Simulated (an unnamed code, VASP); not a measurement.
# ZnSn2N2: VASP beside the unnamed code

```xyz
5
Lattice="2.7381 1.5808 4.0980 -2.7381 1.5808 4.0980 0.0000 -3.1616 4.0980" Properties=species:S:1:pos:R:3 pbc="T T T"
Zn    0.0000    0.0000    0.0000
Sn    0.0000    0.0000    9.6548
Sn    0.0000    0.0000    2.6394
N     0.0000    0.0000    6.7615
N     0.0000    0.0000    5.5326
```

Alike in both runs: task relaxation of cell and atoms; functional PBE; k mesh 6 × 6 × 6; occupations gaussian, width 0.1 eV; no spin polarisation.

|  | VASP | unnamed code |
| --- | --- | --- |
| version | VASP 6.6.1 | unnamed code |
| potentials or method | VASP PAW PBE potentials, release 64 (Zn, Sn_d, N) | scalar-relativistic, plane waves, PAW |
| plane-wave cutoff (eV) | 600 | 420 |
| valence electrons in the cell | 50 | 50 |

The unnamed code gave:

```
gap on the k mesh at the Fermi level, each at its own relaxed structure (eV)  : none
relaxed volume (Å³/atom)                                                      : 23.02
relaxed length of the cell vector where the two differ most in proportion (Å) : 5.483
```

Task: What did VASP give for the same quantities?

Result: gap on the k mesh at the Fermi level, each at its own relaxed structure (eV): none; relaxed volume (Å³/atom): 22.67; relaxed length of the cell vector where the two differ most in proportion (Å): 5.459.

A gap of «none» marks a metal or a gap that the smearing closes.

Noted on VASP's run: the standard files for N, O and F lose accuracy on very short bonds.

Cost of the runs:

|  | VASP | unnamed code |
| --- | --- | --- |
| wall time | not given | 32 s |
| run on | 1 core | 1 thread |
| processor | Intel Xeon Platinum 8488C (Sapphire Rapids) | Intel Xeon 6975P-C (Granite Rapids) |
| launch command | `mpirun -np 1 vasp_std > vasp.out` | `dft run input.yaml --threads 1 --pin off --max-ram 2560MiB --backend cpu --events-out ev --progress --plain --runs-dir out` |

Each run was timed once on a host shared with other jobs, which can slow it. The unnamed code's time covers its whole relaxation, of 10 steps. The unnamed code was a development build. These times show the scale of the cost.
